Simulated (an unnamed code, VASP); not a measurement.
**Two plane-wave programs on Ge**

```
CELL_PARAMETERS angstrom
4.07404 0.00000 0.00000
-2.03702 3.52822 0.00000
0.00000 0.00000 19.89061
ATOMIC_POSITIONS crystal
Ge 0.00000 0.00000 0.18707
Ge 0.00000 0.00000 0.68707
Ge 0.00000 0.00000 0.31293
Ge 0.00000 0.00000 0.81293
Ge 0.33333 0.66667 0.52069
Ge 0.66667 0.33333 0.02069
Ge 0.33333 0.66667 0.97931
Ge 0.66667 0.33333 0.47931
Ge 0.33333 0.66667 0.64565
Ge 0.66667 0.33333 0.14565
Ge 0.33333 0.66667 0.85435
Ge 0.66667 0.33333 0.35435
```

Alike in both runs: functional PBE; k mesh 6 × 6 × 1; occupations gaussian, width 0.1 eV; no spin polarisation.

The unnamed code relaxed the structure, and its values are those at the end. VASP's run is a single point on that final structure, the one shown.

```csv
,VASP,unnamed code
version,VASP 6.6.1,unnamed code
potentials or method,"VASP PAW PBE potentials, release 64 (Ge_d)","scalar-relativistic, plane waves, PAW"
plane-wave cutoff (eV),520,420
valence electrons in the cell,168,168
```

|  | VASP | unnamed code | unnamed code less VASP |
| --- | --- | --- | --- |
| gap on the k mesh at the Fermi level (eV) | 0.05 | 0.05 | 0.000 |
| least direct gap on the mesh (eV) | 0.05 | 0.05 | 0.000 |
| pressure (GPa) | 0.2 | 0.3 | +0.05 |
| rms of the force components (eV/Å) | 0.005 | 0.005 | +0.0001 |

How long it took:

- unnamed code: 119 s of wall time on 1 thread of an AMD EPYC (Zen 3), started by `dft run input.yaml --threads 1 --pin off --max-ram 2560MiB --backend cpu --events-out ev --progress --plain --runs-dir out`.

Each time is that of a single run on a host shared with other jobs, which can slow it. The unnamed code's time covers its whole relaxation, of 4 steps. The unnamed code was a development build.
